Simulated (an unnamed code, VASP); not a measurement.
Two plane-wave programs on SiW6

Contents of INCAR:

```
SYSTEM = SiW6
ALGO = Normal ; DIPOL = 0.5 0.5 0.318
EDIFF = 1E-7 ; ENCUT = 520
GGA = PE ; IDIPOL = 3
ISIF = 2 ; ISMEAR = 0
IVDW = 12 ; LASPH = .TRUE.
LCHARG = .TRUE. ; LDIPOL = .TRUE.
LELF = .TRUE. ; LREAL = .FALSE.
LVACPOTAV = .TRUE. ; LVHAR = .TRUE.
LWAVE = .FALSE. ; NBANDS = 53
NELM = 100 ; PREC = Accurate
SIGMA = 0.1
```

Contents of KPOINTS:

```
k-points
0
G
  6 6 1
  0 0 0
```

The input POSCAR:

```
SiW6
1.0
    4.4682526324      0.0000000000      0.0000000000
   -2.2341263162      3.8696202902      0.0000000000
    0.0000000000      0.0000000000     21.7259061349
W Si
6 1
Direct
    0.6666666667      0.3333333333      0.1841119986
    0.3333333333      0.6666666667      0.2260931360
    0.0000000000      0.0000000000      0.2680742733
    0.6666666667      0.3333333333      0.3070897866
    0.3333333333      0.6666666667      0.3466976876
    0.0000000000      0.0000000000      0.3832248047
    0.3333333333      0.6666666667      0.5121032037
```

Input for the unnamed code:

```yaml
crystal:
  lattice:
    - [4.4682526324, 0.0, 0.0]
    - [-2.2341263162, 3.8696202902, 0.0]
    - [0.0, 0.0, 21.7259061349]
  atoms:
    - { symbol: W, position: [0.6666666667, 0.3333333333, 0.1841119986] }
    - { symbol: W, position: [0.3333333333, 0.6666666667, 0.226093136] }
    - { symbol: W, position: [0.0, 0.0, 0.2680742733] }
    - { symbol: W, position: [0.6666666667, 0.3333333333, 0.3070897866] }
    - { symbol: W, position: [0.3333333333, 0.6666666667, 0.3466976876] }
    - { symbol: W, position: [0.0, 0.0, 0.3832248047] }
    - { symbol: Si, position: [0.3333333333, 0.6666666667, 0.5121032037] }
basis:
  ecutwfc: 420
kpoints:
  mp_grid: { grid: [6, 6, 1] }
hamiltonian:
  xc: pbe
  pseudopotentials: { kind: paw, paw: { folder: soft_1 } }
  dispersion: d3bj
scf:
  occupations: { method: gaussian, width: 0.1 }
output:
  forces: true
  eigenvalues: true
efield:
  axis: 3
  dipole_correction: true
  ramp_width: 0.04
```

Alike in both runs: task single point; functional PBE; dispersion D3(BJ); k mesh 6 × 6 × 1; occupations gaussian, width 0.1 eV; no spin polarisation.

|  | VASP | unnamed code |
| --- | --- | --- |
| version | VASP 6.6.1 | unnamed code |
| potentials or method | VASP PAW PBE potentials, release 64 (W_sv, Si) | scalar-relativistic, plane waves, PAW |
| plane-wave cutoff (eV) | 520 | 420 |
| valence electrons in the cell | 88 | 88 |

|  | VASP | unnamed code | unnamed code less VASP |
| --- | --- | --- | --- |
| gap on the k mesh at the Fermi level (eV) | none | none | - |
| rms of the force components (eV/Å) | 0.842 | 0.833 | -0.0089 |
| work function, face that differs most (eV) | 3.96 | 3.96 | -0.002 |

Atom by atom the forces differ by 0.022 eV/Å (rms over components). A gap of «none» marks a metal or a gap that the smearing closes. The unnamed code's warnings: dispersion switch in reach, vacuum below fermi.

Neither program's run includes spin-orbit coupling.

Run times:

|  | unnamed code | VASP |
| --- | --- | --- |
| wall time | 43 s | not given |
| run on | 1 thread | 1 core |
| processor | Arm Neoverse N1 | Intel Xeon 8259CL |
| launch command | `dft run input.yaml --threads 1 --pin off --max-ram 3072MiB --backend cpu --events-out ev --progress --plain --runs-dir out` | `mpirun -np 1 vasp_std > vasp.out` |

Each time is that of a single run on a host shared with other jobs, which can slow it. A time includes anything else that the run computed. The unnamed code was a development build. These times show the scale of the cost.
